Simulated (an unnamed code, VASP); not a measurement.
## CoO in VASP and in the unnamed code

Contents of INCAR:

```
SYSTEM = CoO
PREC = Accurate
ENCUT = 600
EDIFF = 1E-7
ISMEAR = 0
SIGMA = 0.1
LREAL = .FALSE.
LASPH = .TRUE.
NELM = 150
ALGO = Normal
ISIF = 3
LWAVE = .FALSE.
LCHARG = .FALSE.
ISPIN = 2
MAGMOM = 3 1
LORBIT = 11
LMAXMIX = 4
GGA = PE
IBRION = 2
NSW = 80
EDIFFG = -0.01
KPAR = 4
```

KPOINTS

```
Automatic mesh
0
G
  18 18 18
  0 0 0
```

POSCAR

```
CoO
1.0
    1.5054695445      0.8691832468      2.4399269062
   -1.5054695445      0.8691832468      2.4399269062
    0.0000000000     -1.7383664936      2.4399269062
Co O
1 1
Direct
    0.0000000000      0.0000000000      0.0000000000
    0.5000000000      0.5000000000      0.5000000000
```

Input for the unnamed code:

```yaml
crystal:
  lattice:
    - [1.5054695445, 0.8691832468, 2.4399269062]
    - [-1.5054695445, 0.8691832468, 2.4399269062]
    - [0.0, -1.7383664936, 2.4399269062]
  atoms:
    - { symbol: Co, position: [0.0, 0.0, 0.0], spin: 3.0 }
    - { symbol: O, position: [0.5, 0.5, 0.5], spin: 1.0 }
basis:
  ecutwfc: 420
kpoints:
  mp_grid: { grid: [18, 18, 18] }
hamiltonian:
  xc: pbe
scf:
  occupations: { method: gaussian, width: 0.1 }
  lower_state_search: "off"
output:
  forces: true
  stress: true
  eigenvalues: true
  populations: true
magnetization:
  spin_polarized: true
relax:
  adjacent_minimum: "off"
  f_tol: 0.01
  max_steps: 60
  cell: { stress_tol: 0.05 }
```

Alike in both runs: task relaxation of cell and atoms; functional PBE; k mesh 18 × 18 × 18; occupations gaussian, width 0.1 eV; collinear spin.

|  | VASP | unnamed code |
| --- | --- | --- |
| version | VASP 6.6.1 | unnamed code |
| potentials or method | VASP PAW PBE potentials, release 64 (Co, O) | scalar-relativistic, plane waves, PAW |
| plane-wave cutoff (eV) | 600 | 420 |
| valence electrons in the cell | 15 | 23 |

|  | VASP | unnamed code | unnamed code less VASP |
| --- | --- | --- | --- |
| gap on the k mesh at the Fermi level, each at its own relaxed structure (eV) | none | none | - |
| net moment per atom (μB) | 1.41 | 1.44 | +0.026 |
| size of the moment on the site where the two differ most (μB) | 2.50 | 2.46 | -0.043 |
| relaxed volume (Å³/atom) | 9.46 | 9.51 | +0.050 |
| relaxed length of the cell vector where the two differ most in proportion (Å) | 2.904 | 2.910 | +0.0054 |

Site moments also hang on the region over which each program counts them. A gap of «none» marks a metal or a gap that the smearing closes. VASP's potentials hold 15 valence electrons a cell and the unnamed code's 23, so a difference there can come from the potentials and not from the codes.

Cost of the runs:

|  | VASP | unnamed code |
| --- | --- | --- |
| wall time | not given | 260 s |
| run on | 4 cores (one MPI rank each) | 1 thread |
| processor | virtual AMD Turin | Intel Xeon Platinum 8488C (Sapphire Rapids) |
| launch command | `mpirun -np 4 vasp_std > vasp.out` | `dft run input.yaml --threads 1 --pin off --max-ram 2560MiB --backend cpu --events-out ev --progress --plain --runs-dir out` |

Each time is that of a single run on a shared host, so it is rough. The unnamed code's time covers its whole relaxation, of 13 steps. The unnamed code was a development build. These times show the scale of the cost.
